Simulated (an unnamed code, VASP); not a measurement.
**BiS2: VASP beside the unnamed code**

```
Bi S
1.0
     4.51092    0.00000    0.00000
     0.00000    4.51092    0.00000
     0.00000    0.00000    8.73156
Bi S
2 4
Direct
  0.00000 0.00000 0.00000
  0.50000 0.50000 0.50000
  0.35541 0.35541 0.00000
  0.64459 0.64459 0.00000
  0.14459 0.85541 0.50000
  0.85541 0.14459 0.50000
```

Alike in both runs: task relaxation of cell and atoms; functional PBE; k mesh 4 × 4 × 2; occupations gaussian, width 0.1 eV; no spin polarisation.

|  | VASP | unnamed code |
| --- | --- | --- |
| version | VASP 6.6.1 | unnamed code |
| potentials or method | VASP PAW PBE potentials, release 64 (Bi_d, S), cutoff 500 eV | scalar-relativistic, plane waves, PAW |
| valence electrons in the cell | 54 | 54 |

|  | VASP | unnamed code | unnamed code less VASP |
| --- | --- | --- | --- |
| gap on the k mesh at the Fermi level, each at its own relaxed structure (eV) | none | none | - |
| relaxed volume (Å³/atom) | 27.59 | 27.74 | +0.153 |
| relaxed cell length with the largest relative difference (Å) | 6.133 | 6.160 | +0.0267 |

A gap of «none» marks a metal or a gap that the smearing closes.

Spin-orbit coupling is off throughout.

Time and hardware:

|  | VASP | unnamed code |
| --- | --- | --- |
| wall time | not given | 122 s |
| run on | 1 core | 1 thread |
| processor | Intel Xeon 6975P-C (Granite Rapids) | Intel Xeon at 2.7 GHz |
| launch command | `mpirun -np 1 vasp_std > vasp.out` | `dft run input.yaml --threads 1 --pin off --max-ram 2560MiB --backend cpu --events-out ev --progress --plain --runs-dir out` |

Each run was timed once on a shared host, so it is rough. The unnamed code's time covers its whole relaxation, of 23 steps. The unnamed code was a development build.
